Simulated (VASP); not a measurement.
A run of VASP 6.6.1 is set up as follows.

The input INCAR:

```
SYSTEM = CdF2
PREC = Accurate
ENCUT = 600
EDIFF = 1E-6
ISMEAR = 0
SIGMA = 0.1
LREAL = .FALSE.
LASPH = .TRUE.
NELM = 120
ALGO = Normal
ISIF = 2
LWAVE = .FALSE.
LCHARG = .FALSE.
NBANDS = 20
GGA_COMPAT = .FALSE.
```

Contents of KPOINTS:

```
regular mesh
0
G
  6 6 6
  0 0 0
```

File POSCAR:

```
CdF2
1.0
    0.0000000000      2.7000000000      2.7000000000
    2.7000000000      0.0000000000      2.7000000000
    2.7000000000      2.7000000000      0.0000000000
Cd F
1 2
Direct
    0.0000000000      0.0000000000      0.0000000000
    0.2500000000      0.2500000000      0.2500000000
    0.7500000000      0.7500000000      0.7500000000
```

Potentials or basis: VASP PAW LDA potentials, release 64 (Cd, F).

The run is started by

```sh
$ cat potpaw_LDA.64/Cd/POTCAR potpaw_LDA.64/F/POTCAR > POTCAR
$ mpirun -np 1 vasp_std > vasp.out
```

Predict the band gap on the k mesh.

2.79 eV (least direct gap 3.26 eV).

Predict the pressure.

-5.6 GPa.

Caveat: the cell stands under tension. A k mesh can miss the band edges.

Timing: the LDA single point behind this (3 atoms in its input) took 24 s on one MPI rank of Intel Xeon 8259CL. The host was shared with other jobs.
